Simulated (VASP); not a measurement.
# Cr (Im-3m) in VASP: notebook

Runs on Cr. Level: LDA. Tasks: single point.

Program: VASP 6.6.1. These are calculated values, not measurements. Logs are shortened: lines on timing, memory, paths and dates and some standing lists are left out, and cuts for length are marked.

## Step 1: The cell of the first run

The structure is cubic, space group Im-3m (No. 229). The conventional cell has a = 2.788 Å, b = 2.788 Å, c = 2.788 Å, α = 90.00°, β = 90.00°, γ = 90.00°. Cr (site symmetry m-3m) has 14 Cr at 2.41 to 2.79 Å within 3.2 Å.

## Step 2: Single point, LDA

INCAR reads:

```
SYSTEM = Cr
PREC     = Accurate       ! precision mode
ENCUT    = 520            ! plane-wave cutoff, eV
EDIFF    = 1E-6           ! SCF threshold, eV
ISMEAR   = 0              ! smearing method
SIGMA    = 0.05           ! smearing width, eV
LREAL    = .FALSE.        ! projectors in reciprocal space
LASPH    = .TRUE.         ! aspherical terms in the spheres
NELM     = 100            ! most SCF steps
ALGO     = Normal         ! electronic algorithm
ISIF     = 2              ! what is computed and relaxed
LWAVE    = .FALSE.        ! write WAVECAR
LCHARG   = .FALSE.        ! write CHGCAR
GGA      = CA             ! functional
NBANDS   = 12             ! bands
```

KPOINTS reads:

```
Automatic mesh
0
G
  20 20 20
  0 0 0
```

POSCAR reads:

```
Cr
1.0
   -1.3941451144      1.3941451144      1.3941451144
    1.3941451144     -1.3941451144      1.3941451144
    1.3941451144      1.3941451144     -1.3941451144
Cr
1
Direct
    0.0000000000      0.0000000000      0.0000000000
```

Potentials or basis: VASP PAW LDA potentials, release 64 (Cr_pv).

On the command line:

```bash
cat potpaw_LDA.64/Cr_pv/POTCAR > POTCAR
mpirun -np 1 vasp_std > vasp.out
```

OUTCAR:

```text
SYSTEM = Cr
   PREC = Accurate
   ENCUT = 520
   EDIFF = 1E-6
   ISMEAR = 0
   LREAL = .FALSE.
   LASPH = .TRUE.
   NELM = 100
   ISIF = 2
   GGA = CA

 ion  position               nearest neighbor table
   1  0.000  0.000  0.000-

  LATTYP: Found a body centered cubic cell.
 ALAT       =     2.7882902288

  Lattice vectors:

 A1 = (  -1.3941451144,   1.3941451144,   1.3941451144)
 A2 = (   1.3941451144,  -1.3941451144,   1.3941451144)
 A3 = (   1.3941451144,   1.3941451144,  -1.3941451144)

Analysis of symmetry for initial positions (statically):
=====================================================================
 Subroutine PRICEL returns:
 Original cell was already a primitive cell.

 Routine SETGRP: Setting up the symmetry group for a
 body centered cubic supercell.

 Subroutine GETGRP returns: Found 48 space group operations
 (whereof 48 operations were pure point group operations)
 out of a pool of 48 trial point group operations.

The static configuration has the point symmetry O_h .

Analysis of symmetry for dynamics (positions and initial velocities):
=====================================================================
 Subroutine PRICEL returns:
 Original cell was already a primitive cell.

 Routine SETGRP: Setting up the symmetry group for a
 body centered cubic supercell.

 Subroutine GETGRP returns: Found 48 space group operations
 (whereof 48 operations were pure point group operations)
 out of a pool of 48 trial point group operations.

The dynamic configuration has the point symmetry O_h .

 Subroutine INISYM returns: Found 48 space group operations
 (whereof 48 operations are pure point group operations),
 and found     1 'primitive' translations

----------------------------------------------------------------------------------------

                                     Primitive cell

  volume of cell :      10.8389

  direct lattice vectors                    reciprocal lattice vectors
    -1.394145114  1.394145114  1.394145114     0.000000000  0.358642723  0.358642723
     1.394145114 -1.394145114  1.394145114     0.358642723  0.000000000  0.358642723
     1.394145114  1.394145114 -1.394145114     0.358642723  0.358642723  0.000000000

  length of vectors
     2.414730171  2.414730171  2.414730171     0.507197403  0.507197403  0.507197403

  position of ions in fractional coordinates (direct lattice)
     0.000000000  0.000000000  0.000000000

  ion indices of the primitive-cell ions
   primitive index   ion index
                 1           1

----------------------------------------------------------------------------------------

 KPOINTS: Automatic mesh

Automatic generation of k-mesh.
 Grid dimensions read from file:
 generate k-points for:   20   20   20

 Generating k-lattice:

  Cartesian coordinates                     Fractional coordinates (reciprocal lattice)
     0.000000000  0.017932136  0.017932136     0.050000000  0.000000000  0.000000000
     0.017932136  0.000000000  0.017932136     0.000000000  0.050000000  0.000000000
     0.017932136  0.017932136  0.000000000     0.000000000  0.000000000  0.050000000

  Length of vectors
     0.025359870  0.025359870  0.025359870

  Shift w.r.t. Gamma in fractional coordinates (k-lattice)
     0.000000000  0.000000000  0.000000000

 Subroutine IBZKPT returns following result:
 ===========================================

 Found    256 irreducible k-points:

 Following reciprocal coordinates:
            Coordinates               Weight
  0.000000  0.000000  0.000000      1.000000
  0.050000  0.000000  0.000000     12.000000
  0.100000  0.000000  0.000000     12.000000
  0.150000  0.000000  0.000000     12.000000
  0.200000  0.000000  0.000000     12.000000
  0.250000  0.000000  0.000000     12.000000
[... 16 lines left out ...]
  0.200000  0.100000  0.000000     48.000000
  0.250000  0.100000 -0.000000     48.000000
 [... further k-points ...]
   k-points           NKPTS =    256   k-points in BZ     NKDIM =    256   number of bands    NBANDS=     12
   number of dos      NEDOS =    301   number of ions     NIONS =      1
   total plane-waves  NPLWV =   5832
   dimension x,y,z NGX =    18 NGY =   18 NGZ =   18
   dimension x,y,z NGXF=    36 NGYF=   36 NGZF=   36
   ions per type =               1
   NGX,Y,Z   is equivalent  to a cutoff of  12.39, 12.39, 12.39 a.u.
   NGXF,Y,Z  is equivalent  to a cutoff of  24.78, 24.78, 24.78 a.u.
 SYSTEM =  Cr
   PREC   = accura    normal or accurate (medium, high low for compatibility)
   ISTART =      0    job   : 0-new  1-cont  2-samecut
   ICHARG =      2    charge: 1-file 2-atom 10-const
   ISPIN  =      1    spin polarized calculation?
   LNONCOLLINEAR =      F non collinear calculations
   LSORBIT =      F    spin-orbit coupling
   LASPH  =      T    aspherical Exc in radial PAW
   ENCUT  =  520.0 eV  38.22 Ry    6.18 a.u.   4.49  4.49  4.49*2*pi/ulx,y,z
   NELM   =    100;   NELMIN=  2; NELMDL= -5     # of ELM steps
   EDIFF  = 0.1E-05   stopping-criterion for ELM
   LREAL  =      F    real-space projection
   EDIFFG = 0.1E-04   stopping-criterion for IOM
   NSW    =      0    number of steps for IOM
   IBRION =     -1    ionic relax: 0-MD 1-quasi-New 2-CG
   NFREE  =      0    steps in history (QN), initial steepest desc. (CG)
   ISIF   =      2    stress and relaxation
   ISYM   =      2    0-nonsym 1-usesym 2-fastsym
   POTIM  = 0.5000    time-step for ionic-motion
   TEBEG  =    0.0;   TEEND  =   0.0 temperature during run
   PSTRESS=    0.0 pullay stress
   NELECT =      12.0000    total number of electrons
   NUPDOWN=      -1.0000    fix difference up-down
   EMIN   =  10.00;   EMAX   =-10.00  energy-range for DOS
   EFERMI =   0.00;   METHOD = LEGACY
   ISMEAR =     0;   SIGMA  =   0.05  broadening in eV -4-tet -1-fermi 0-gaus
   EFERMI_NEDOS =   21; number of points for ismear=-14 and -15
   IALGO  =     38    algorithm
   IMIX   =      4    mixing-type and parameters
     AMIX     =   0.40;   BMIX     =  1.00
     AMIX_MAG =   1.60;   BMIX_MAG =  1.00
  volume/ion in A,a.u.               =      10.84        73.14
  Fermi-wavevector in a.u.,A,eV,Ry     =   1.693586  3.200414 39.024689  2.868234
  Thomas-Fermi vector in A             =   2.774965
   LORBIT       =      0    0 simple, 1 ext, 2 COOP (PROOUT), +10 PAW based schemes
   GGA     = CA    functional components
   LHFCALC =     F    Hartree Fock is set to
   AEXX    =    0.0000 exact exchange contribution
   IVDW    =     0    specifies the selected vdW correction
   LEPSILON=     F    determine dielectric tensor
   LRPA    =     F    only Hartree local field effects (RPA)
 non-spin polarized calculation
 Gauss-broadening in eV      SIGMA  =   0.05
  energy-cutoff  :      520.00
  volume of cell :       10.84
 maximum number of plane-waves:       321
 NGX is ok and might be reduce to    18
   NGX =  9   NGY =  9   NGZ =  9

 number of electron      12.0000011 magnetization

 Free energy of the ion-electron system (eV)
  ---------------------------------------------------
  ext. energy  EPLUGINS =         0.00000000
  ---------------------------------------------------
  free energy    TOTEN  =       -10.63080914 eV

  energy without entropy =      -10.62997842  energy(sigma->0) =      -10.63039378

 E-fermi :  11.7436     XC(G=0): -14.3794

 val. band max:       11.7363055336   @ k =   0.1000   0.0500   0.0500
 cond. band min:      11.7662241015   @ k =   0.1500   0.0500  -0.0000
 fundamental gap:      0.0299185679
 Fermi energy:        11.7435622121

 k-point     1 :       0.0000    0.0000    0.0000
  band No.  band energies     occupation
      1     -30.5154      2.00000
      2     -30.5154      2.00000
      3     -30.5154      2.00000
      4       3.7295      2.00000
      5      10.7230      2.00000
      6      10.7230      2.00000
      7      10.7230      2.00000
      8      12.9023      0.00000
      9      12.9023      0.00000
     10      17.1117      0.00000
     11      34.5587      0.00000
     12      34.5587      0.00000

 k-point     2 :       0.0500    0.0000    0.0000
  band No.  band energies     occupation
      1     -30.5452      2.00000
      2     -30.5244      2.00000
      3     -30.5157      2.00000
      4       3.8466      2.00000
      5      10.6756      2.00000
      6      10.7158      2.00000
      7      10.8050      2.00000
      8      12.8478      0.00000
      9      12.9054      0.00000
     10      17.1117      0.00000
     11      34.3382      0.00000
     12      34.5416      0.00000

 k-point     3 :       0.1000    0.0000    0.0000
  band No.  band energies     occupation
      1     -30.6310      2.00000
      2     -30.5503      2.00000
      3     -30.5163      2.00000
      4       4.1888      2.00000
      5      10.5404      2.00000
      6      10.6832      2.00000
      7      11.0468      2.00000
      8      12.7146      0.00000
      9      12.9163      0.00000
     10      17.1117      0.00000
     11      33.6833      0.00000
     12      34.4194      0.00000
[... 286 lines left out ...]
 k-point    23 :       0.2000    0.1000    0.0000
  band No.  band energies     occupation
      1     -31.1397      2.00000
      2     -30.7003      2.00000
      3     -30.5569      2.00000
      4       6.3929      2.00000
      5       9.8234      2.00000
      6      10.1233      2.00000
      7      12.4026      0.00000
      8      12.9122      0.00000
      9      13.1864      0.00000
     10      17.1115      0.00000
     11      29.4950      0.00000
     12      31.5158      0.00000

 k-point    24 :       0.2500    0.1000   -0.0000
  band No.  band energies     occupation
      1     -31.2943      2.00000
      2     -30.7640      2.00000
      3     -30.5602      2.00000
      4       6.9627      2.00000
      5       9.5739      2.00000
      6      10.2095      2.00000
      7      12.5133      0.00000
      8      13.2265      0.00000
      9      13.6681      0.00000
     10      17.1113      0.00000
     11      27.6811      0.00000
     12      30.6455      0.00000

 [... further k-points ...]
[... 5 lines left out ...]
  --------------------------------------------------------------------------------------
  -------------------------------------------------------------------------------------
  Total        0.0085134      0.0085134      0.0085134      0.0000000     -0.0000000      0.0000000
  in kB        1.2584250      1.2584250      1.2584250      0.0000000     -0.0000000      0.0000000
  external PRESSURE =       1.2584250 kB  Pullay stress =       0.0000000 kB

 VOLUME and BASIS-vectors are now :
 -----------------------------------------------------------------------------
  energy-cutoff  :      520.00
  volume of cell :       10.84
      direct lattice vectors                 reciprocal lattice vectors
    -1.394145114  1.394145114  1.394145114     0.000000000  0.358642723  0.358642723
     1.394145114 -1.394145114  1.394145114     0.358642723  0.000000000  0.358642723
     1.394145114  1.394145114 -1.394145114     0.358642723  0.358642723  0.000000000

 POSITION                                       TOTAL-FORCE (eV/Angst)
 -----------------------------------------------------------------------------------
      0.00000      0.00000      0.00000         0.000000      0.000000      0.000000
 -----------------------------------------------------------------------------------
    total drift:                                0.000000      0.000000      0.000000

  FREE ENERGIE OF THE ION-ELECTRON SYSTEM (eV)
  ---------------------------------------------------
  free  energy   TOTEN  =       -10.6308091412 eV

  energy  without entropy=      -10.6299784189  energy(sigma->0) =      -10.63039378
```

Run time: 16 s. Hardware: 1 thread of Intel Xeon Platinum 8559C (Emerald Rapids), shared host; peak memory 0.13 GiB.

Results:

| Property | Result |
| --- | --- |
| Free energy | -10.6308 eV |
| Pressure | 0.1 GPa |
| Band gap on the k mesh | zero (bands 6 and 7 overlap by 3.70 eV) |

Caveat: the run has no spin polarisation. Spin polarisation is off, so any magnetic state and its effect on volume and gap are missing.

## Step 3: Single point, LDA, collinear spin (10.75 Å³/atom)

This run uses another cell than the first one, of 10.75 Å³/atom.

INCAR: that of step 2 with these lines changed.

```diff
@@ -8,3 +8,3 @@
 LASPH    = .TRUE.         ! aspherical terms in the spheres
-NELM     = 100            ! most SCF steps
+NELM     = 150            ! most SCF steps
 ALGO     = Normal         ! electronic algorithm
@@ -13,3 +13,7 @@
 LCHARG   = .FALSE.        ! write CHGCAR
+ISPIN    = 2              ! spin polarisation
+MAGMOM   = 0.05           ! initial moments
+LORBIT   = 11             ! projections on sites
+LMAXMIX  = 4              ! l up to which the mixer works
 GGA      = CA             ! functional
-NBANDS   = 12             ! bands
+NBANDS   = 16             ! bands
```

KPOINTS reads:

```
regular mesh
0
G
  20 20 20
  0 0 0
```

POSCAR reads:

```
Cr
1.0
   -1.3903047138      1.3903047138      1.3903047138
    1.3903047138     -1.3903047138      1.3903047138
    1.3903047138      1.3903047138     -1.3903047138
Cr
1
Direct
    0.0000000000      0.0000000000      0.0000000000
```

Potentials or basis: VASP PAW LDA potentials, release 64 (Cr_pv).

On the command line:

```bash
cat potpaw_LDA.64/Cr_pv/POTCAR > POTCAR
mpirun -np 1 vasp_std > vasp.out
```

Run time: 41 s. Hardware: 1 thread of Intel Xeon Platinum 8559C (Emerald Rapids), shared host; peak memory 0.17 GiB.

Results (log left out):

```yaml
Free_energy: -10.6300 eV
Pressure: 2.6 GPa
Band_gap_on_the_k_mesh: zero (filled and empty bands overlap)
Net_moment: 0.00 μB per cell
Valence_electrons_inside_the_program's_atomic_spheres: Cr 11.22
```

Levels at points of the mesh, in eV from the Fermi level:
Spin up:
| k point | band 3 | band 4 | band 5 | band 6 | band 7 | band 8 | band 9 | band 10 |
| --- | --- | --- | --- | --- | --- | --- | --- | --- |
| (0.00, 0.00, 0.00) | -42.25 | -8.04 | -1.03 | -1.03 | -1.03 | 1.17 | 1.17 | 5.37 |
| (0.50, 0.00, 0.00) | -42.26 | -4.82 | -2.75 | 1.21 | 1.40 | 1.56 | 3.15 | 5.37 |
| (0.50, 0.50, 0.50) | -43.05 | -4.83 | -4.83 | 2.71 | 2.71 | 2.71 | 5.37 | 11.28 |
Spin down:
```csv
k point,band 4,band 5,band 6,band 7,band 8,band 9
"(0.00, 0.00, 0.00)",-8.04,-1.03,-1.03,-1.03,1.17,1.17
"(0.50, 0.00, 0.00)",-4.82,-2.75,1.21,1.40,1.56,3.15
"(0.50, 0.50, 0.50)",-4.83,-4.83,2.71,2.71,2.71,5.37
```

## Step 4: Single point, LDA, collinear spin (10.84 Å³/atom)

INCAR reads:

```
SYSTEM = Cr
PREC = Accurate
ENCUT = 520
EDIFF = 1E-6
ISMEAR = 0
SIGMA = 0.05
LREAL = .FALSE.
LASPH = .TRUE.
NELM = 150
ALGO = Normal
ISIF = 2
LWAVE = .FALSE.
LCHARG = .FALSE.
ISPIN = 2
MAGMOM = 0.05
LORBIT = 11
LMAXMIX = 4
GGA = CA
NBANDS = 16
```

KPOINTS reads:

```
Automatic mesh
0
G
  20 20 20
  0 0 0
```

POSCAR reads:

```
Cr
1.0
   -1.3941451144      1.3941451144      1.3941451144
    1.3941451144     -1.3941451144      1.3941451144
    1.3941451144      1.3941451144     -1.3941451144
Cr
1
Direct
    0.0000000000      0.0000000000      0.0000000000
```

Potentials or basis: VASP PAW LDA potentials, release 64 (Cr_pv).

On the command line:

```bash
cat potpaw_LDA.64/Cr_pv/POTCAR > POTCAR
mpirun -np 1 vasp_std > vasp.out
```

OUTCAR:

```text
SYSTEM = Cr
   PREC = Accurate
   ENCUT = 520
   EDIFF = 1E-6
   ISMEAR = 0
   LREAL = .FALSE.
   LASPH = .TRUE.
   NELM = 150
   ISIF = 2
   ISPIN = 2
   LORBIT = 11
   GGA = CA

 ion  position               nearest neighbor table
   1  0.000  0.000  0.000-

  LATTYP: Found a body centered cubic cell.
 ALAT       =     2.7882902288

  Lattice vectors:

 A1 = (  -1.3941451144,   1.3941451144,   1.3941451144)
 A2 = (   1.3941451144,  -1.3941451144,   1.3941451144)
 A3 = (   1.3941451144,   1.3941451144,  -1.3941451144)
[... 1122 lines left out ...]
  -------------------------------------------------------------------------------------
  Total        0.0051418      0.0051418      0.0051418     -0.0000000      0.0000000     -0.0000000
  in kB        0.7600444      0.7600444      0.7600444     -0.0000000      0.0000000     -0.0000000
  external PRESSURE =       0.7600444 kB  Pullay stress =       0.0000000 kB

 VOLUME and BASIS-vectors are now :
 -----------------------------------------------------------------------------
  energy-cutoff  :      520.00
  volume of cell :       10.84
      direct lattice vectors                 reciprocal lattice vectors
    -1.394145114  1.394145114  1.394145114     0.000000000  0.358642723  0.358642723
     1.394145114 -1.394145114  1.394145114     0.358642723  0.000000000  0.358642723
     1.394145114  1.394145114 -1.394145114     0.358642723  0.358642723  0.000000000

 POSITION                                       TOTAL-FORCE (eV/Angst)
 -----------------------------------------------------------------------------------
      0.00000      0.00000      0.00000         0.000000      0.000000     -0.000000
 -----------------------------------------------------------------------------------
    total drift:                                0.000000      0.000000      0.000000

  FREE ENERGIE OF THE ION-ELECTRON SYSTEM (eV)
  ---------------------------------------------------
  free  energy   TOTEN  =       -10.6308091400 eV

  energy  without entropy=      -10.6299784847  energy(sigma->0) =      -10.63039381

 total charge

# of ion       s       p       d       tot
------------------------------------------
    1        0.449   6.442   4.315  11.205

 magnetization (x)

# of ion       s       p       d       tot
------------------------------------------
    1        0.000  -0.000  -0.000  -0.000
```

Run time: 36 s. Hardware: 1 thread of Intel Xeon Platinum 8559C (Emerald Rapids), shared host; peak memory 0.17 GiB.

Results:

```yaml
Free_energy: -10.6308 eV
Pressure: 0.1 GPa
Band_gap_on_the_k_mesh: zero (filled and empty bands overlap)
Net_moment: 0.00 μB per cell
Valence_electrons_inside_the_program's_atomic_spheres: Cr 11.21
```

Levels at points of the mesh, in eV from the Fermi level:
Spin up:
```tsv
k point	band 2	band 3	band 4	band 5	band 6	band 7	band 8	band 9	band 10	band 11
(0.00, 0.00, 0.00)	-42.26	-42.26	-8.01	-1.02	-1.02	-1.02	1.16	1.16	5.37	22.82
(0.50, 0.00, 0.00)	-42.62	-42.27	-4.78	-2.71	1.19	1.38	1.54	3.12	5.37	10.73
(0.50, 0.50, 0.50)	-43.04	-43.04	-4.78	-4.78	2.68	2.68	2.68	5.37	11.20	11.20
```
Spin down:
```
           k point  band 2  band 3  band 4  band 5  band 6  band 7  band 8  band 9  band 10  band 11
(0.00, 0.00, 0.00)  -42.26  -42.26   -8.01   -1.02   -1.02   -1.02    1.16    1.16     5.37    22.82
(0.50, 0.00, 0.00)  -42.62  -42.27   -4.78   -2.71    1.19    1.38    1.54    3.12     5.37    10.73
(0.50, 0.50, 0.50)  -43.04  -43.04   -4.78   -4.78    2.68    2.68    2.68    5.37    11.20    11.20
```

## Step 5: The runs side by side

| spin | cell | gap on the mesh (eV) | pressure (GPa) | moment (μB) |
| --- | --- | --- | --- | --- |
| off | a = 2.415 Å, angles 109.5°, 1 atom | none | 0.1 | - |
| collinear | a = 2.408 Å, angles 109.5°, 1 atom | none | 2.6 | 0.00 |
| collinear | a = 2.415 Å, angles 109.5°, 1 atom | none | 0.1 | 0.00 |

Alike in all rows: task single point; level LDA; potentials or basis VASP PAW LDA potentials, release 64 (Cr_pv); k mesh 20 × 20 × 20; cutoff (eV) 520; smearing gaussian 0.05 eV.

Total energies depend on the potentials used, so only differences within one code and one set of settings carry meaning.
